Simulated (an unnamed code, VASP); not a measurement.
# Two plane-wave programs on SiO2

```
Si O
1.0
     4.23612    0.00000    0.00000
     0.00000    4.10903    0.00000
     0.00000    0.00000    2.69048
Si O
2 4
Direct
  0.50000 0.50000 0.50000
  0.00000 0.00000 0.00000
  0.69302 0.69302 0.00000
  0.19302 0.80698 0.50000
  0.30698 0.30698 0.00000
  0.80698 0.19302 0.50000
```

Change from the starting cell: strain -0.0300 x Voigt [0, 1, 0, 0, 0, 0], atoms carried along.

Alike in both runs: task single point; functional PBE; k mesh 6 × 6 × 8; occupations gaussian, width 0.05 eV; no spin polarisation.

|  | VASP | unnamed code |
| --- | --- | --- |
| version | VASP 6.6.1 | unnamed code |
| potentials or method | VASP PAW PBE potentials, release 64 (Si, O) | scalar-relativistic, plane waves, PAW |
| plane-wave cutoff (eV) | 520 | 420 |
| valence electrons in the cell | 32 | 32 |

The unnamed code gave:

```
gap on the k mesh at the Fermi level (eV)                     : 5.50
least direct gap on the mesh (eV)                             : 5.50
pressure (GPa)                                                : 9.0
traceless stress, the component that is largest in VASP (GPa) : 6.58
rms of the force components (eV/Å)                            : 0.148
```

Estimate VASP's values.

gap on the k mesh at the Fermi level (eV): 5.48; least direct gap on the mesh (eV): 5.48; pressure (GPa): 9.1; traceless stress, the component that is largest in VASP (GPa): 6.38; rms of the force components (eV/Å): 0.155.

Atom by atom the forces differ by 0.008 eV/Å (rms over components).

Run times:

- unnamed code: 11 s of wall time on 1 thread of an AMD EPYC 7571, started by `dft run input.yaml --threads 1 --pin off --max-ram 2560MiB --backend cpu --events-out ev --progress --plain --runs-dir out`.

Each run was timed once on a shared host, so it is rough. A time includes anything else that the run computed. The unnamed code was a development build.
